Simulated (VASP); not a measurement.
# BaO in VASP: further runs

Runs on BaO. Level: LDA. Tasks: electric field gradients.

Program: VASP 6.6.1. These are calculated values, not measurements. Logs are shortened: lines on timing, memory, paths and dates and some standing lists are left out, and cuts for length are marked.

## (1) The cell of the first run

The structure is tetragonal, space group I4/mmm (No. 139). The conventional cell has a = 3.889 Å, b = 3.889 Å, c = 5.665 Å, α = 90.00°, β = 90.00°, γ = 90.00°. Within 3.6 Å of Ba (site symmetry 4/mmm) lie 6 O at 2.75 to 2.83 Å. O (site symmetry 4/mmm) has 6 Ba at 2.75 to 2.83 Å within 3.6 Å.

## (2) Electric field gradients, LDA (zz strain of +3 %)

INCAR

```
SYSTEM = BaO
PREC     = Accurate       ! precision mode
ENCUT    = 520            ! plane-wave cutoff, eV
EDIFF    = 1E-8           ! SCF threshold, eV
ISMEAR   = -1             ! smearing method
SIGMA    = 0.02           ! smearing width, eV
LREAL    = .False.        ! projectors in reciprocal space
LASPH    = .True.         ! aspherical terms in the spheres
NELM     = 120            ! most SCF steps
ALGO     = Normal         ! electronic algorithm
ISIF     = 2              ! what is computed and relaxed
LWAVE    = .False.        ! write WAVECAR
LCHARG   = .False.        ! write CHGCAR
GGA      = CA             ! functional
LEFG     = .True.       
NBANDS   = 15             ! bands
GGA_COMPAT= .False.
```

KPOINTS

```
regular mesh
0
Gamma
  8 8 8
  0 0 0
```

POSCAR

```
BaO
1.0
    0.0000000000      2.7500000000      2.8325000000
    2.7500000000      0.0000000000      2.8325000000
    2.7500000000      2.7500000000      0.0000000000
Ba O
1 1
Direct
    0.0000000000      0.0000000000      0.0000000000
    0.5000000000      0.5000000000      0.5000000000
```

Potentials or basis: VASP PAW LDA potentials, release 64 (Ba_sv, O).

Launch:

```bash
$ cat potpaw_LDA.64/Ba_sv/POTCAR potpaw_LDA.64/O/POTCAR > POTCAR
$ mpirun -np 1 vasp_std > vasp.out
```

OUTCAR:

```text
SYSTEM = BaO
   PREC = Accurate
   ENCUT = 520
   EDIFF = 1E-8
   ISMEAR = -1
   LREAL = .False.
   LASPH = .True.
   NELM = 120
   ISIF = 2
   GGA = CA

 ion  position               nearest neighbor table
   1  0.000  0.000  0.000-   2 2.75   2 2.75   2 2.75   2 2.75   2 2.83   2 2.83
   2  0.500  0.500  0.500-   1 2.75   1 2.75   1 2.75   1 2.75   1 2.83   1 2.83

  LATTYP: Found a body centered tetragonal cell.
 ALAT       =     3.8890872965
 C/A-ratio  =     1.4566399692

  Lattice vectors:

 A1 = (  -2.7500000000,   0.0000000000,   2.8325000000)
 A2 = (   2.7500000000,   0.0000000000,   2.8325000000)
 A3 = (   0.0000000000,   2.7500000000,  -2.8325000000)

Analysis of symmetry for initial positions (statically):
=====================================================================
 Subroutine PRICEL returns:
 Original cell was already a primitive cell.

 Routine SETGRP: Setting up the symmetry group for a
 body centered tetragonal supercell.

 Subroutine GETGRP returns: Found 16 space group operations
 (whereof 16 operations were pure point group operations)
 out of a pool of 16 trial point group operations.

The static configuration has the point symmetry D_4h.

Analysis of symmetry for dynamics (positions and initial velocities):
=====================================================================
 Subroutine PRICEL returns:
 Original cell was already a primitive cell.

 Routine SETGRP: Setting up the symmetry group for a
 body centered tetragonal supercell.

 Subroutine GETGRP returns: Found 16 space group operations
 (whereof 16 operations were pure point group operations)
 out of a pool of 16 trial point group operations.

The dynamic configuration has the point symmetry D_4h.

 Subroutine INISYM returns: Found 16 space group operations
 (whereof 16 operations are pure point group operations),
 and found     1 'primitive' translations

----------------------------------------------------------------------------------------

                                     Primitive cell

  volume of cell :      42.8416

  direct lattice vectors                    reciprocal lattice vectors
     0.000000000  2.750000000  2.832500000    -0.181818182  0.181818182  0.176522507
     2.750000000  0.000000000  2.832500000     0.181818182 -0.181818182  0.176522507
     2.750000000  2.750000000  0.000000000     0.181818182  0.181818182 -0.176522507

  length of vectors
     3.947854639  3.947854639  3.889087297     0.311890843  0.311890843  0.311890843

  position of ions in fractional coordinates (direct lattice)
     0.000000000  0.000000000  0.000000000
     0.500000000  0.500000000  0.500000000

  ion indices of the primitive-cell ions
   primitive index   ion index
                 1           1
                 2           2

----------------------------------------------------------------------------------------

 KPOINTS: regular mesh

Automatic generation of k-mesh.
 Grid dimensions read from file:
 generate k-points for:    8    8    8

 Generating k-lattice:

  Cartesian coordinates                     Fractional coordinates (reciprocal lattice)
    -0.022727273  0.022727273  0.022065313     0.125000000  0.000000000  0.000000000
     0.022727273 -0.022727273  0.022065313     0.000000000  0.125000000  0.000000000
     0.022727273  0.022727273 -0.022065313     0.000000000  0.000000000  0.125000000

  Length of vectors
     0.038986355  0.038986355  0.038986355

  Shift w.r.t. Gamma in fractional coordinates (k-lattice)
     0.000000000  0.000000000  0.000000000

 Subroutine IBZKPT returns following result:
 ===========================================

 Found     59 irreducible k-points:

 Following reciprocal coordinates:
            Coordinates               Weight
  0.000000  0.000000  0.000000      1.000000
  0.125000 -0.000000  0.000000      8.000000
  0.250000 -0.000000  0.000000      8.000000
  0.375000 -0.000000  0.000000      8.000000
  0.500000 -0.000000  0.000000      4.000000
  0.125000  0.125000  0.000000      2.000000
[... 16 lines left out ...]
  0.250000 -0.000000  0.125000     16.000000
  0.375000  0.000000  0.125000     16.000000
 [... further k-points ...]
   k-points           NKPTS =     59   k-points in BZ     NKDIM =     59   number of bands    NBANDS=     15
   number of dos      NEDOS =    301   number of ions     NIONS =      2
   total plane-waves  NPLWV =  27000
   dimension x,y,z NGX =    30 NGY =   30 NGZ =   30
   dimension x,y,z NGXF=    60 NGYF=   60 NGZF=   60
   ions per type =               1   1
   NGX,Y,Z   is equivalent  to a cutoff of  12.63, 12.63, 12.82 a.u.
   NGXF,Y,Z  is equivalent  to a cutoff of  25.27, 25.27, 25.65 a.u.
 SYSTEM =  BaO
   PREC   = accura    normal or accurate (medium, high low for compatibility)
   ISTART =      0    job   : 0-new  1-cont  2-samecut
   ICHARG =      2    charge: 1-file 2-atom 10-const
   ISPIN  =      1    spin polarized calculation?
   LNONCOLLINEAR =      F non collinear calculations
   LSORBIT =      F    spin-orbit coupling
   LASPH  =      T    aspherical Exc in radial PAW
   ENCUT  =  520.0 eV  38.22 Ry    6.18 a.u.   7.34  7.34  7.23*2*pi/ulx,y,z
   NELM   =    120;   NELMIN=  2; NELMDL= -5     # of ELM steps
   EDIFF  = 0.1E-07   stopping-criterion for ELM
   LREAL  =      F    real-space projection
   EDIFFG = 0.1E-06   stopping-criterion for IOM
   NSW    =      0    number of steps for IOM
   IBRION =     -1    ionic relax: 0-MD 1-quasi-New 2-CG
   NFREE  =      0    steps in history (QN), initial steepest desc. (CG)
   ISIF   =      2    stress and relaxation
   ISYM   =      2    0-nonsym 1-usesym 2-fastsym
   POTIM  = 0.5000    time-step for ionic-motion
   TEBEG  =    0.0;   TEEND  =   0.0 temperature during run
   PSTRESS=    0.0 pullay stress
   NELECT =      16.0000    total number of electrons
   NUPDOWN=      -1.0000    fix difference up-down
   EMIN   =  10.00;   EMAX   =-10.00  energy-range for DOS
   EFERMI =   0.00;   METHOD = LEGACY
   ISMEAR =    -1;   SIGMA  =   0.02  broadening in eV -4-tet -1-fermi 0-gaus
   EFERMI_NEDOS =   21; number of points for ismear=-14 and -15
   IALGO  =     38    algorithm
   IMIX   =      4    mixing-type and parameters
     AMIX     =   0.40;   BMIX     =  1.00
     AMIX_MAG =   1.60;   BMIX_MAG =  1.00
  volume/ion in A,a.u.               =      21.42       144.55
  Fermi-wavevector in a.u.,A,eV,Ry     =   1.178944  2.227881 18.910849  1.389908
  Thomas-Fermi vector in A             =   2.315263
   LORBIT       =      0    0 simple, 1 ext, 2 COOP (PROOUT), +10 PAW based schemes
   GGA     = CA    functional components
   LHFCALC =     F    Hartree Fock is set to
   AEXX    =    0.0000 exact exchange contribution
   IVDW    =     0    specifies the selected vdW correction
   LEPSILON=     F    determine dielectric tensor
   LRPA    =     F    only Hartree local field effects (RPA)
 non-spin polarized calculation
  energy-cutoff  :      520.00
  volume of cell :       42.84
 maximum number of plane-waves:      1179
 NGX is ok and might be reduce to    30
   NGX = 15   NGY = 15   NGZ = 15

 number of electron      16.0000000 magnetization

 Free energy of the ion-electron system (eV)
  ---------------------------------------------------
  ext. energy  EPLUGINS =         0.00000000
  ---------------------------------------------------
  free energy    TOTEN  =       -13.08793727 eV

  energy without entropy =      -13.08793727  energy(sigma->0) =      -13.08793727

 E-fermi :   2.0194     XC(G=0): -10.0305

 val. band max:        1.5370718089   @ k =   0.5000   0.0000   0.5000
 cond. band min:       3.3017228291   @ k =   0.5000   0.0000   0.5000
 fundamental gap:      1.7646510202
 Fermi energy:         2.0194481256

 k-point     1 :       0.0000    0.0000    0.0000
  band No.  band energies     occupation
      1     -24.2678      2.00000
      2     -13.1947      2.00000
      3      -8.8066      2.00000
      4      -8.7944      2.00000
      5      -8.7944      2.00000
      6       1.0433      2.00000
      7       1.1804      2.00000
      8       1.1804      2.00000
      9       4.7426      0.00000
     10       5.9440      0.00000
     11       6.1603      0.00000
     12       6.1603      0.00000
     13       8.1981      0.00000
     14       8.5920      0.00000
     15      11.1613      0.00000

 k-point     2 :       0.1250   -0.0000    0.0000
  band No.  band energies     occupation
      1     -24.2318      2.00000
      2     -13.3079      2.00000
      3      -8.8441      2.00000
      4      -8.8104      2.00000
      5      -8.8068      2.00000
      6       0.7604      2.00000
      7       0.9167      2.00000
      8       0.9706      2.00000
      9       5.3908      0.00000
     10       5.9374      0.00000
     11       6.3292      0.00000
     12       6.4425      0.00000
     13       8.5943      0.00000
     14       8.9948      0.00000
     15      12.1371      0.00000

 k-point     3 :       0.2500   -0.0000    0.0000
  band No.  band energies     occupation
      1     -24.1427      2.00000
      2     -13.5807      2.00000
      3      -8.9315      2.00000
      4      -8.8455      2.00000
      5      -8.8359      2.00000
      6       0.1304      2.00000
      7       0.4869      2.00000
      8       0.5235      2.00000
      9       5.8280      0.00000
     10       6.9806      0.00000
     11       7.1314      0.00000
     12       7.2114      0.00000
     13       9.5845      0.00000
     14       9.9829      0.00000
     15      14.2324      0.00000
[... 343 lines left out ...]
 k-point    23 :       0.2500   -0.0000    0.1250
  band No.  band energies     occupation
      1     -24.1467      2.00000
      2     -13.5190      2.00000
      3      -8.9921      2.00000
      4      -8.9810      2.00000
      5      -8.7825      2.00000
      6       0.0673      2.00000
      7       0.7708      2.00000
      8       0.9292      2.00000
      9       5.1731      0.00000
     10       6.2807      0.00000
     11       7.4143      0.00000
     12       7.5658      0.00000
     13       9.1510      0.00000
     14      10.1527      0.00000
     15      14.1664      0.00000

 k-point    24 :       0.3750    0.0000    0.1250
  band No.  band energies     occupation
      1     -24.0559      2.00000
      2     -13.7481      2.00000
      3      -9.0758      2.00000
      4      -9.0122      2.00000
      5      -8.9443      2.00000
      6      -0.1221      2.00000
      7       0.3263      2.00000
      8       0.5203      2.00000
      9       5.5025      0.00000
     10       7.3091      0.00000
     11       8.3770      0.00000
     12       8.6177      0.00000
     13      10.4630      0.00000
     14      11.0107      0.00000
     15      15.3627      0.00000

 [... further k-points ...]
[... 5 lines left out ...]
  --------------------------------------------------------------------------------------
  -------------------------------------------------------------------------------------
  Total       -0.5769659     -0.5769659     -1.2260687      0.0000000     -0.0000000      0.0000000
  in kB      -21.5772184    -21.5772184    -45.8521914      0.0000000     -0.0000000      0.0000000
  external PRESSURE =     -29.6688760 kB  Pullay stress =       0.0000000 kB

 VOLUME and BASIS-vectors are now :
 -----------------------------------------------------------------------------
  energy-cutoff  :      520.00
  volume of cell :       42.84
      direct lattice vectors                 reciprocal lattice vectors
     0.000000000  2.750000000  2.832500000    -0.181818182  0.181818182  0.176522507
     2.750000000  0.000000000  2.832500000     0.181818182 -0.181818182  0.176522507
     2.750000000  2.750000000  0.000000000     0.181818182  0.181818182 -0.176522507

 POSITION                                       TOTAL-FORCE (eV/Angst)
 -----------------------------------------------------------------------------------
      0.00000      0.00000      0.00000        -0.000000     -0.000000      0.000000
      2.75000      2.75000      2.83250         0.000000      0.000000     -0.000000
 -----------------------------------------------------------------------------------
    total drift:                                0.000000      0.000000      0.000000

  FREE ENERGIE OF THE ION-ELECTRON SYSTEM (eV)
  ---------------------------------------------------
  free  energy   TOTEN  =       -13.0879372737 eV

  energy  without entropy=      -13.0879372737  energy(sigma->0) =      -13.08793727

 Electric field gradients (V/A^2)
---------------------------------------------------------------------
 ion       V_xx      V_yy      V_zz      V_xy      V_xz      V_yz
---------------------------------------------------------------------
   1     -23.367   -23.367    46.734    -0.000    -0.000    -0.000
   2      -5.698    -5.698    11.396    -0.000     0.000     0.000
---------------------------------------------------------------------

 Electric field gradients after diagonalization (V/A^2)
 (convention: |V_zz| > |V_xx| > |V_yy|)
----------------------------------------------------------------------
 ion       V_xx      V_yy      V_zz     asymmetry (V_yy - V_xx)/ V_zz
----------------------------------------------------------------------
   1     -23.368   -23.367    46.734       0.000
   2      -5.698    -5.698    11.396       0.000
----------------------------------------------------------------------

           NMR quadrupolar parameters

 Cq : quadrupolar parameter    Cq=e*Q*V_zz/h
 eta: asymmetry parameters     (V_yy - V_xx)/ V_zz
 Q  : nuclear electric quadrupole moment in mb (millibarn)
----------------------------------------------------------------------
 ion       Cq(MHz)       eta       Q (mb)
----------------------------------------------------------------------
   1       0.113       0.000       1.000
   2       0.028       0.000       1.000
----------------------------------------------------------------------
```

It took 22 s on 1 thread of Intel Xeon Platinum 8559C (Emerald Rapids), shared host; peak memory 0.17 GiB.

What came out:

* Free energy: -13.0879 eV
* Pressure: -3.0 GPa
* Band gap on the k mesh: 1.76 eV, direct

Stress tensor (GPa, compression positive):
```
-2.16  0.00  0.00
 0.00 -2.16  0.00
 0.00  0.00 -4.59
```

Levels at points of the mesh, in eV from the valence-band top:
| k point | band 6 | band 7 | band 8 | band 9 | band 10 | band 11 |
| --- | --- | --- | --- | --- | --- | --- |
| (0.00, 0.00, 0.00) | -0.49 | -0.36 | -0.36 | 3.21 | 4.41 | 4.62 |
| (0.50, 0.00, 0.00) | -2.11 | -1.55 | -1.54 | 4.75 | 7.01 | 7.09 |
| (0.50, 0.50, 0.00) | -0.19 | -0.19 | -0.18 | 1.85 | 5.84 | 8.85 |
| (0.50, 0.00, 0.50) | -0.33 | -0.14 | 0.00 | 1.76 | 5.84 | 8.82 |

Electric field gradients, principal values (V/Å²):
```
atom    least   middle  greatest (by size)
1 Ba  -23.367  -23.368              46.734
 2 O   -5.698   -5.698              11.396
```

Caveat: the cell differs from its parent crystal (zz strain of +3 %); without QUAD_EFG the Cq values of the log hold for a quadrupole moment of 1 mb, not for the nuclei; spin-orbit coupling is left out, which moves the levels of the heavy elements. A k mesh can miss the band edges.

## (3) Electric field gradients, LDA (equal xx and yy strain of +2 %)

INCAR

```
SYSTEM = BaO
  PREC = Accurate
  ENCUT = 520
  EDIFF = 1E-8
  ISMEAR = -1
  SIGMA = 0.02
  LREAL = .FALSE.
  LASPH = .TRUE.
  NELM = 120
  ALGO = Normal
  ISIF = 2
  LWAVE = .FALSE.
  LCHARG = .FALSE.
  GGA = CA
  LEFG = .TRUE.
  NBANDS = 15
  GGA_COMPAT = .FALSE.
```

KPOINTS

```
regular mesh
0
G
  8 8 8
  0 0 0
```

POSCAR

```
BaO
1.0
    0.0000000000      2.8050000000      2.7500000000
    2.8050000000      0.0000000000      2.7500000000
    2.8050000000      2.8050000000      0.0000000000
Ba O
1 1
Direct
    0.0000000000      0.0000000000      0.0000000000
    0.5000000000      0.5000000000      0.5000000000
```

Potentials or basis: VASP PAW LDA potentials, release 64 (Ba_sv, O).

Launch:

```bash
$ cat potpaw_LDA.64/Ba_sv/POTCAR potpaw_LDA.64/O/POTCAR > POTCAR
$ mpirun -np 1 vasp_std > vasp.out
```

OUTCAR:

```text
SYSTEM = BaO
   PREC = Accurate
   ENCUT = 520
   EDIFF = 1E-8
   ISMEAR = -1
   LREAL = .FALSE.
   LASPH = .TRUE.
   NELM = 120
   ISIF = 2
   GGA = CA

 ion  position               nearest neighbor table
   1  0.000  0.000  0.000-   2 2.75   2 2.75   2 2.81   2 2.81   2 2.81   2 2.81
   2  0.500  0.500  0.500-   1 2.75   1 2.75   1 2.81   1 2.81   1 2.81   1 2.81

  LATTYP: Found a body centered tetragonal cell.
 ALAT       =     3.9668690425
 C/A-ratio  =     1.3864838847

  Lattice vectors:

[... 646 lines left out ...]
  ---------------------------------------------------
  free  energy   TOTEN  =       -13.0823888109 eV

  energy  without entropy=      -13.0823888108  energy(sigma->0) =      -13.08238881

 Electric field gradients (V/A^2)
---------------------------------------------------------------------
 ion       V_xx      V_yy      V_zz      V_xy      V_xz      V_yz
---------------------------------------------------------------------
   1      16.013    16.013   -32.025    -0.000    -0.000    -0.000
   2       3.897     3.897    -7.793     0.000     0.000     0.000
---------------------------------------------------------------------

 Electric field gradients after diagonalization (V/A^2)
 (convention: |V_zz| > |V_xx| > |V_yy|)
----------------------------------------------------------------------
 ion       V_xx      V_yy      V_zz     asymmetry (V_yy - V_xx)/ V_zz
----------------------------------------------------------------------
   1      16.013    16.013   -32.025       0.000
   2       3.897     3.896    -7.793       0.000
----------------------------------------------------------------------

           NMR quadrupolar parameters

 Cq : quadrupolar parameter    Cq=e*Q*V_zz/h
 eta: asymmetry parameters     (V_yy - V_xx)/ V_zz
 Q  : nuclear electric quadrupole moment in mb (millibarn)
----------------------------------------------------------------------
 ion       Cq(MHz)       eta       Q (mb)
----------------------------------------------------------------------
   1      -0.077       0.000       1.000
   2      -0.019       0.000       1.000
----------------------------------------------------------------------
```

Wall time 22 s (1 thread of Intel Xeon Platinum 8559C (Emerald Rapids), shared host); peak memory 0.17 GiB.

Results:

* Free energy: -13.0824 eV
* Pressure: -3.7 GPa
* Band gap on the k mesh: 1.76 eV, direct

Electric field gradients, principal values (V/Å²):
```tsv
atom	least	middle	greatest (by size)
1 Ba	16.013	16.013	-32.025
2 O	3.896	3.897	-7.793
```

Caveat: the cell differs from its parent crystal (equal xx and yy strain of +2 %); without QUAD_EFG the Cq values of the log hold for a quadrupole moment of 1 mb, not for the nuclei; spin-orbit coupling is left out, which moves the levels of the heavy elements.

[end of part 1 of 2]
